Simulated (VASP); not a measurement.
# HfSi2N4 in VASP: a series of runs

HfSi2N4 is run at these levels: PBEsol, r2SCAN+rVV10; tasks: single point.

Everything below comes from runs of VASP 6.6.1. Logs are shortened: lines on timing, memory, paths and dates and some standing lists are left out, and cuts for length are marked.

### 1 The cell of the first run

The typed cell holds 7 atoms: a = 2.923 Å, b = 4.707 Å, c = 5.169 Å, α = 105.59°, β = 90.00°, γ = 90.00°.

### 2 Single point, PBEsol

Input file INCAR:

```
PREC = Accurate
ENCUT = 600
EDIFF = 1E-6
ISMEAR = -1
SIGMA = 0.05
LREAL = F
LASPH = T
NELM = 120
ALGO = Normal
ISIF = 2
LWAVE = F
LCHARG = F
GGA = PS
NBANDS = 28
GGA_COMPAT = F
```

Input file KPOINTS:

```
Automatic mesh
0
Gamma
  6 4 4
```

Input file POSCAR:

```
HfSi2N4
1.0
    2.9209931960      0.0876232363      0.0559371033
   -0.1428538802      4.7037056953      0.0833157482
   -0.0505675550     -1.4794940117      4.9527372405
Hf Si N
1 2 4
Direct
    0.5036766571      0.0073954319      0.5002185542
    0.0036922169      0.0073924564      0.0002180472
    0.5036997828      0.5073946097      0.0002215751
    0.5036871579      0.7784485032      0.8089438046
    0.0037022003      0.2674940078      0.7818654213
    1.0036769405      0.7472898482      0.2185757165
    0.5036967638      0.2363405587      0.1914979692
```

Potentials or basis: VASP PAW PBE potentials, release 64 (Hf_pv, Si, N).

Run with:

```bash
cat potpaw_PBE.64/Hf_pv/POTCAR potpaw_PBE.64/Si/POTCAR potpaw_PBE.64/N/POTCAR > POTCAR
mpirun -np 1 vasp_std > vasp.out
```

OUTCAR:

```text
PREC = Accurate
   ENCUT = 600
   EDIFF = 1E-6
   ISMEAR = -1
   LREAL = F
   LASPH = T
   NELM = 120
   ISIF = 2
   GGA = PS

 ion  position               nearest neighbor table
   1  0.504  0.007  0.500-   7 2.15   4 2.15   6 2.19   5 2.19   5 2.19   6 2.19   2 2.97   2 2.97
                             2 2.97   2 2.97   3 2.99   3 2.99
   2  0.004  0.007  0.000-   5 1.87   6 1.87   4 1.92   7 1.92   4 1.92   7 1.92   3 2.77   3 2.77
                             3 2.77   3 2.77   1 2.97   1 2.97   1 2.97   1 2.97
   3  0.504  0.507  0.000-   7 1.81   4 1.81   6 2.00   5 2.00   5 2.00   6 2.00   2 2.77   2 2.77
                             2 2.77   2 2.77   1 2.99   1 2.99
   4  0.504  0.778  0.809-   3 1.81   2 1.92   2 1.92   1 2.15
   5  0.004  0.267  0.782-   2 1.87   3 2.00   3 2.00   1 2.19   1 2.19
   6  0.004  0.747  0.219-   2 1.87   3 2.00   3 2.00   1 2.19   1 2.19
   7  0.504  0.236  0.191-   3 1.81   2 1.92   2 1.92   1 2.15

  LATTYP: Found a simple monoclinic cell.
 ALAT       =     7.8709428312
 B/A-ratio  =     0.3713459140
 C/A-ratio  =     1.5827411383
 COS(beta)  =    -0.9710207113

  Lattice vectors:

 A1 = (   0.0922863252,  -6.1831997070,   4.8694214923)
 A2 = (  -2.9209931960,  -0.0876232363,  -0.0559371033)
 A3 = (  -0.0417187702,   7.6626937187,  -9.8221587328)

Analysis of symmetry for initial positions (statically):
=====================================================================
 Subroutine PRICEL returns:
 Original cell was already a primitive cell.

 Routine SETGRP: Setting up the symmetry group for a
 simple monoclinic supercell.

 Subroutine GETGRP returns: Found  1 space group operations
 (whereof  1 operations were pure point group operations)
 out of a pool of  4 trial point group operations.

The static configuration has the point symmetry C_1 .

Analysis of symmetry for dynamics (positions and initial velocities):
=====================================================================
 Subroutine PRICEL returns:
 Original cell was already a primitive cell.

 Routine SETGRP: Setting up the symmetry group for a
 simple monoclinic supercell.

 Subroutine GETGRP returns: Found  1 space group operations
 (whereof  1 operations were pure point group operations)
 out of a pool of  4 trial point group operations.

The dynamic configuration has the point symmetry C_1 .

 Subroutine INISYM returns: Found  1 space group operations
 (whereof  1 operations are pure point group operations),
 and found     1 'primitive' translations

----------------------------------------------------------------------------------------

                                     Primitive cell

  volume of cell :      68.4949

  direct lattice vectors                    reciprocal lattice vectors
     2.920993196  0.087623236  0.055937103     0.341915701  0.010267985  0.006558245
    -0.142853880  4.703705695  0.083315748    -0.007544115  0.211252798  0.063028937
    -0.050567555 -1.479494012  4.952737241    -0.003734749 -0.003669697  0.200774198

  length of vectors
     2.922842459  4.706611946  5.169242283     0.342132706  0.220584010  0.200842460

  position of ions in fractional coordinates (direct lattice)
     0.503676657  0.007395432  0.500218554
     0.003692217  0.007392456  0.000218047
     0.503699783  0.507394610  0.000221575
     0.503687158  0.778448503  0.808943805
     0.003702200  0.267494008  0.781865421
     0.003676941  0.747289848  0.218575716
     0.503696764  0.236340559  0.191497969

  ion indices of the primitive-cell ions
   primitive index   ion index
                 1           1
                 2           2
                 3           3
                 4           4
                 5           5
                 6           6
                 7           7

----------------------------------------------------------------------------------------

 KPOINTS: Automatic mesh

Automatic generation of k-mesh.
 Grid dimensions read from file:
 generate k-points for:    6    4    4

 Generating k-lattice:

  Cartesian coordinates                     Fractional coordinates (reciprocal lattice)
     0.056985950  0.001711331  0.001093041     0.166666667  0.000000000 -0.000000000
    -0.001886029  0.052813200  0.015757234     0.000000000  0.250000000  0.000000000
    -0.000933687 -0.000917424  0.050193550    -0.000000000 -0.000000000  0.250000000

  Length of vectors
     0.057022118  0.055146002  0.050210615

  Shift w.r.t. Gamma in fractional coordinates (k-lattice)
     0.000000000  0.000000000  0.000000000

 Subroutine IBZKPT returns following result:
 ===========================================

 Found     52 irreducible k-points:

 Following reciprocal coordinates:
            Coordinates               Weight
  0.000000  0.000000  0.000000      1.000000
  0.166667  0.000000 -0.000000      2.000000
  0.333333  0.000000 -0.000000      2.000000
  0.500000 -0.000000  0.000000      1.000000
[... 77 lines left out ...]
 Fermi energy:         7.6681911851

 k-point     1 :       0.0000    0.0000    0.0000
  band No.  band energies     occupation
      1     -23.1907      2.00000
      2     -22.9273      2.00000
      3     -22.6451      2.00000
      4     -11.1621      2.00000
      5      -7.3005      2.00000
      6      -6.4494      2.00000
[... 20 lines left out ...]
     27      14.6072      0.00000
     28      16.3833      0.00000

 k-point     2 :       0.1667    0.0000   -0.0000
  band No.  band energies     occupation
      1     -23.1420      2.00000
      2     -22.9148      2.00000
      3     -22.8989      2.00000
      4     -10.7545      2.00000
      5      -7.2237      2.00000
      6      -6.2864      2.00000
[... 20 lines left out ...]
     27      15.5260      0.00000
     28      16.6348      0.00000

 k-point     3 :       0.3333    0.0000   -0.0000
  band No.  band energies     occupation
      1     -23.4194      2.00000
      2     -23.0433      2.00000
      3     -22.8408      2.00000
      4      -9.6195      2.00000
      5      -7.1343      2.00000
      6      -6.6061      2.00000
[... 20 lines left out ...]
     27      16.8829      0.00000
     28      17.7298      0.00000

 k-point     4 :       0.5000   -0.0000    0.0000
  band No.  band energies     occupation
      1     -23.6568      2.00000
      2     -22.9934      2.00000
      3     -22.8108      2.00000
      4      -8.1299      2.00000
      5      -7.8831      2.00000
      6      -7.1213      2.00000
[... 20 lines left out ...]
     27      17.6973      0.00000
     28      18.0954      0.00000

 k-point     5 :      -0.0000    0.2500    0.0000
  band No.  band energies     occupation
      1     -23.1910      2.00000
      2     -22.9307      2.00000
      3     -22.6450      2.00000
      4     -10.8166      2.00000
      5      -8.2679      2.00000
      6      -6.7593      2.00000
[... 20 lines left out ...]
     27      14.4418      0.00000
     28      16.3029      0.00000

 k-point     6 :       0.1667    0.2500   -0.0000
  band No.  band energies     occupation
      1     -23.1422      2.00000
      2     -22.9146      2.00000
      3     -22.9021      2.00000
      4     -10.4221      2.00000
      5      -8.0551      2.00000
      6      -6.6096      2.00000
[... 463 lines left out ...]
      5      -8.5683      2.00000
      6      -6.9914      2.00000
[... 20 lines left out ...]
     27      14.6638      0.00000
     28      16.0694      0.00000

 k-point    22 :       0.1667    0.2500    0.2500
  band No.  band energies     occupation
      1     -23.1476      2.00000
      2     -22.9142      2.00000
      3     -22.9030      2.00000
      4     -10.1642      2.00000
      5      -8.2476      2.00000
      6      -6.7416      2.00000
[... 20 lines left out ...]
     27      16.0996      0.00000
     28      16.5551      0.00000

 k-point    23 :       0.1667   -0.2500   -0.2500
  band No.  band energies     occupation
      1     -23.1476      2.00000
      2     -22.9142      2.00000
      3     -22.9030      2.00000
      4     -10.1643      2.00000
      5      -8.2475      2.00000
      6      -6.7416      2.00000
[... 20 lines left out ...]
     27      16.0992      0.00000
     28      16.5555      0.00000

 k-point    24 :       0.3333    0.2500    0.2500
  band No.  band energies     occupation
      1     -23.4183      2.00000
      2     -23.0472      2.00000
      3     -22.8442      2.00000
      4      -9.2447      2.00000
      5      -7.5283      2.00000
      6      -6.5069      2.00000
[... 20 lines left out ...]
     27      16.8713      0.00000
     28      17.5910      0.00000

 [... further k-points ...]

------------------------ aborting loop because EDIFF is reached ----------------------------------------

  FORCE on cell =-STRESS in cart. coord.  units (eV):
  Direction    XX          YY          ZZ          XY          YZ          ZX
  --------------------------------------------------------------------------------------
  -------------------------------------------------------------------------------------
  Total       -0.3028854     -0.2070387     -0.5715131     -0.0009791     -0.0220461      0.0068867
  in kB       -7.0848503     -4.8428826    -13.3683723     -0.0229027     -0.5156843      0.1610879
  external PRESSURE =      -8.4320351 kB  Pullay stress =       0.0000000 kB

 VOLUME and BASIS-vectors are now :
 -----------------------------------------------------------------------------
  energy-cutoff  :      600.00
  volume of cell :       68.49
      direct lattice vectors                 reciprocal lattice vectors
     2.920993196  0.087623236  0.055937103     0.341915701  0.010267985  0.006558245
    -0.142853880  4.703705695  0.083315748    -0.007544115  0.211252798  0.063028937
    -0.050567555 -1.479494012  4.952737241    -0.003734749 -0.003669697  0.200774198

 POSITION                                       TOTAL-FORCE (eV/Angst)
 -----------------------------------------------------------------------------------
      1.44488     -0.66115      2.50624        -0.000002      0.000031      0.000025
      0.00972      0.03477      0.00190        -0.000064     -0.000023      0.000155
      1.39881      2.43044      0.07155         0.000006     -0.000058     -0.000057
      1.31916      2.50890      4.09952        -0.000370      0.063342     -0.078570
     -0.06694      0.10177      3.89487         0.003176     -0.041929     -0.106109
     -0.10707      3.19197      1.14501        -0.003210      0.042146      0.106000
      1.42785      0.87249      0.99631         0.000465     -0.063509      0.078555
 -----------------------------------------------------------------------------------
    total drift:                                0.000164     -0.000028      0.000035

  FREE ENERGIE OF THE ION-ELECTRON SYSTEM (eV)
  ---------------------------------------------------
  free  energy   TOTEN  =       -63.4970437800 eV

  energy  without entropy=      -63.4916163995  energy(sigma->0) =      -63.49433009
```

Run time: 1.9 min. Hardware: 1 thread of Oxide Virtual Turin-like, shared host; peak memory 0.22 GiB.

What came out:

| Quantity | Value |
| --- | --- |
| Free energy | -63.4970 eV |
| Pressure | -0.8 GPa |
| Largest force | 0.114 eV/Å |
| Band gap on the k mesh | zero (bands 19 and 20 overlap by 0.19 eV) |

Forces on the atoms (eV/Å):
```
Hf   0.000  0.000  0.000
Si   0.000  0.000  0.000
Si   0.000  0.000  0.000
N    0.000  0.063 -0.079
N    0.003 -0.042 -0.106
N   -0.003  0.042  0.106
N    0.000 -0.064  0.079
```

Levels at points of the mesh, in eV from the Fermi level:
| k point | band 16 | band 17 | band 18 | band 19 | band 20 | band 21 | band 22 | band 23 |
| --- | --- | --- | --- | --- | --- | --- | --- | --- |
| (0.00, 0.00, 0.00) | -1.54 | -0.96 | -0.83 | 0.00 | 0.09 | 2.33 | 4.79 | 4.81 |
| (0.50, 0.00, 0.00) | -3.60 | -3.40 | -2.56 | 0.12 | 3.13 | 3.23 | 4.64 | 7.22 |
| (0.00, 0.50, 0.00) | -2.77 | -1.67 | -1.27 | -0.29 | 1.05 | 3.30 | 4.69 | 5.58 |
| (0.50, 0.50, 0.00) | -2.61 | -1.70 | -1.21 | -0.89 | 2.68 | 3.03 | 5.19 | 5.85 |
| (0.00, 0.00, 0.50) | -1.57 | -1.37 | -1.36 | -0.66 | 1.16 | 3.98 | 4.53 | 4.68 |
| (0.50, 0.00, 0.50) | -2.12 | -1.70 | -1.57 | -1.53 | 1.17 | 3.74 | 6.75 | 6.85 |
| (0.00, 0.50, 0.50) | -2.12 | -1.75 | -1.41 | -0.95 | -0.02 | 4.20 | 4.69 | 5.03 |
| (0.50, 0.50, 0.50) | -2.74 | -1.95 | -1.08 | -0.60 | 0.94 | 1.81 | 4.48 | 5.38 |

Caveat: the PAW data sets were made with another functional, which shifts forces and pressure a little; spin-orbit coupling is left out, which moves the levels of the heavy elements.

### 3 Single point, PBEsol

Input file INCAR:

```
  PREC = Accurate
  ENCUT = 600
  EDIFF = 1E-6
  ISMEAR = -1
  SIGMA = 0.03
  LREAL = F
  LASPH = T
  NELM = 120
  ALGO = Normal
  ISIF = 2
  LWAVE = F
  LCHARG = F
  GGA = PS
  NBANDS = 28
  GGA_COMPAT = F
```

Input file KPOINTS:

```
regular mesh
0
Gamma
  8 4 4
```

Input file POSCAR:

```
HfSi2N4
1.0
    2.9208105462      0.0876438681      0.0559338036
   -0.1428521345      4.7045082506      0.0843905740
   -0.0506120837     -1.4786372803      4.9531265536
Hf Si N
1 2 4
Direct
    0.5000000000      0.0000000000      0.5000000000
    0.0000000000      0.0000000000      0.0000000000
    0.5000000000      0.5000000000      0.0000000000
    0.4999730491      0.7709900706      0.8087665546
   -0.0000057949      0.2599519328      0.7814195206
    1.0000057949      0.7400480672      0.2185804794
    0.5000269509      0.2290099294      0.1912334454
```

Potentials or basis: VASP PAW PBE potentials, release 64 (Hf_pv, Si, N).

Run with:

```bash
cat potpaw_PBE.64/Hf_pv/POTCAR potpaw_PBE.64/Si/POTCAR potpaw_PBE.64/N/POTCAR > POTCAR
mpirun -np 1 vasp_std > vasp.out
```

Run time: 2.2 min. Hardware: 1 thread of Oxide Virtual Turin-like, shared host; peak memory 0.26 GiB.

It converged, with:

```
Free energy            : -63.4965 eV
Pressure               : -0.9 GPa
Largest force          : 0.114 eV/Å
Band gap on the k mesh : zero (bands 19 and 20 overlap by 0.19 eV)
```

Forces on the atoms (eV/Å):
```
Hf   0.000  0.000  0.000
Si   0.000  0.000  0.000
Si   0.000  0.000  0.000
N    0.000  0.066 -0.077
N    0.004 -0.040 -0.107
N   -0.004  0.040  0.107
N    0.000 -0.066  0.077
```

Stress tensor (GPa, compression positive):
```
-0.73  0.00  0.02
 0.00 -0.50 -0.07
 0.02 -0.07 -1.38
```

Levels at points of the mesh, in eV from the Fermi level:
```tsv
k point	band 15	band 16	band 17	band 18	band 19	band 20	band 21	band 22	band 23	band 24
(0.00, 0.00, 0.00)	-1.62	-1.56	-0.98	-0.84	-0.01	0.08	2.31	4.77	4.79	5.76
(0.50, 0.00, 0.00)	-3.78	-3.62	-3.43	-2.58	0.10	3.11	3.21	4.62	7.20	7.40
(0.00, 0.50, 0.00)	-2.79	-2.79	-1.69	-1.29	-0.31	1.03	3.28	4.67	5.56	5.93
(0.50, 0.50, 0.00)	-3.03	-2.64	-1.72	-1.23	-0.91	2.66	3.01	5.17	5.82	6.33
(0.00, 0.00, 0.50)	-1.98	-1.58	-1.39	-1.38	-0.68	1.14	3.96	4.51	4.66	5.72
(0.50, 0.00, 0.50)	-3.79	-2.14	-1.73	-1.59	-1.55	1.15	3.72	6.72	6.82	7.27
(0.00, 0.50, 0.50)	-3.38	-2.13	-1.77	-1.43	-0.97	-0.04	4.18	4.67	5.01	5.91
(0.50, 0.50, 0.50)	-3.42	-2.76	-1.96	-1.10	-0.62	0.92	1.79	4.46	5.36	6.78
```

Caveat: the PAW data sets were made with another functional, which shifts forces and pressure a little; spin-orbit coupling is left out, which moves the levels of the heavy elements.

### 4 Single point, r2SCAN+rVV10

Input file POSCAR:

```
HfSi2N4
1.0
    2.9270349760      0.0878537275      0.0560971902
   -0.1425957940      4.6913860822      0.0935667044
   -0.0508813824     -1.4647847104      4.9487716746
Hf Si N
1 2 4
Direct
    0.5000000000      0.0000000000      0.5000000000
    0.0000000000      0.0000000000      0.0000000000
    0.5000000000      0.5000000000      0.0000000000
    0.5000003745      0.7702813376      0.8092934216
   -0.0000003829      0.2581433564      0.7810513417
    1.0000003829      0.7418566436      0.2189486583
    0.4999996255      0.2297186624      0.1907065784
```

Input file INCAR.step1:

```
PREC = Accurate ; ENCUT = 660
ISMEAR = -1 ; SIGMA = 0.03
LREAL = False ; LASPH = True
NELM = 120 ; NBANDS = 28
GGA = PE ; ALGO = Normal
EDIFF = 1E-5 ; LWAVE = True
LCHARG = False ; GGA_COMPAT = False
```

Input file INCAR.step2:

```
PREC = Accurate ; ENCUT = 660
EDIFF = 1E-6 ; ISMEAR = -1
SIGMA = 0.03 ; LREAL = False
LASPH = True ; NELM = 120
ALGO = Normal ; ISIF = 2
LWAVE = False ; LCHARG = False
METAGGA = R2SCAN ; LMIXTAU = True
LUSE_VDW = True ; IVDW_NL = 2
BPARAM = 11.95 ; CPARAM = 0.0093
NBANDS = 28 ; ISTART = 1
GGA_COMPAT = False
```

Input file KPOINTS:

```
Automatic mesh
0
Gamma
  8 6 6
```

Run with:

```bash
cat potpaw_PBE.64/Hf_pv/POTCAR potpaw_PBE.64/Si/POTCAR potpaw_PBE.64/N/POTCAR > POTCAR
cp INCAR.step1 INCAR
mpirun -np 1 vasp_std > vasp.out
cp INCAR.step2 INCAR
mpirun -np 1 vasp_std > vasp.out
```

It took 18 min on 1 thread of Oxide Virtual Turin-like, shared host; peak memory 0.57 GiB.

It converged, with:

```
Free energy            : -105.8652 eV
Pressure               : -0.7 GPa
Largest force          : 0.133 eV/Å
Band gap on the k mesh : 0.15 eV (least direct gap 0.21 eV)
```

Forces on the atoms (eV/Å):
```
Hf   0.000  0.000  0.000
Si   0.000  0.000  0.000
Si   0.000  0.000  0.000
N    0.000  0.060 -0.085
N    0.004 -0.052 -0.122
N   -0.004  0.052  0.122
N    0.000 -0.060  0.085
```

Stress tensor (GPa, compression positive):
```
-0.47  0.00  0.01
 0.00 -0.35  0.06
 0.01  0.06 -1.22
```

Levels at points of the mesh, in eV from the valence-band top:
```csv
k point,band 17,band 18,band 19,band 20,band 21,band 22
"(0.00, 0.00, 0.00)",-1.19,-0.92,0.00,0.21,2.67,5.01
"(0.50, 0.00, 0.00)",-3.65,-2.79,0.00,3.47,3.52,4.98
"(0.00, 0.50, 0.00)",-1.84,-1.44,-0.44,1.28,3.63,4.88
"(0.50, 0.50, 0.00)",-1.89,-1.39,-1.03,2.96,3.34,5.83
"(0.00, 0.00, 0.50)",-1.55,-1.53,-0.79,1.38,4.28,4.78
"(0.50, 0.00, 0.50)",-1.96,-1.80,-1.66,1.50,4.03,6.98
"(0.00, 0.50, 0.50)",-1.98,-1.52,-1.11,0.22,4.54,5.01
"(0.50, 0.50, 0.50)",-2.13,-1.22,-0.74,1.25,2.19,5.00
```

Caveat: semilocal functionals underestimate gaps, and a narrow one can read as zero; the PAW data sets were made with another functional, which shifts forces and pressure a little; spin-orbit coupling is left out, which moves the levels of the heavy elements. A k mesh can miss the band edges.

### 5 Summary

```csv
level,cell,k mesh,cutoff (eV),smearing,gap on the mesh (eV),pressure (GPa),largest force (eV/Å)
PBEsol,"a = 2.923, b = 4.707, c = 5.169 Å, angles 105.6, 90.0, 90.0°, 7 atoms, atomic positions A",6 × 4 × 4,600,fermi-dirac 0.05 eV,none,-0.8,0.11
PBEsol,"a = 2.923, b = 4.707, c = 5.169 Å, angles 105.6, 90.0, 90.0°, 7 atoms, atomic positions B",8 × 4 × 4,600,fermi-dirac 0.03 eV,none,-0.9,0.11
r2SCAN+rVV10,"a = 2.929, b = 4.694, c = 5.161 Å, angles 105.3, 90.0, 90.0°, 7 atoms, atomic positions C",8 × 6 × 6,660,fermi-dirac 0.03 eV,0.15,-0.7,0.13
```

Alike in all rows: task single point; potentials or basis VASP PAW PBE potentials, release 64 (Hf_pv, Si, N); no spin polarisation.

Caveats: the PAW data sets were made with another functional, which shifts forces and pressure a little; spin-orbit coupling is left out, which moves the levels of the heavy elements; semilocal functionals underestimate gaps, and a narrow one can read as zero (at least some runs).

Total energies depend on the potentials used, so only differences within one code and one set of settings carry meaning.
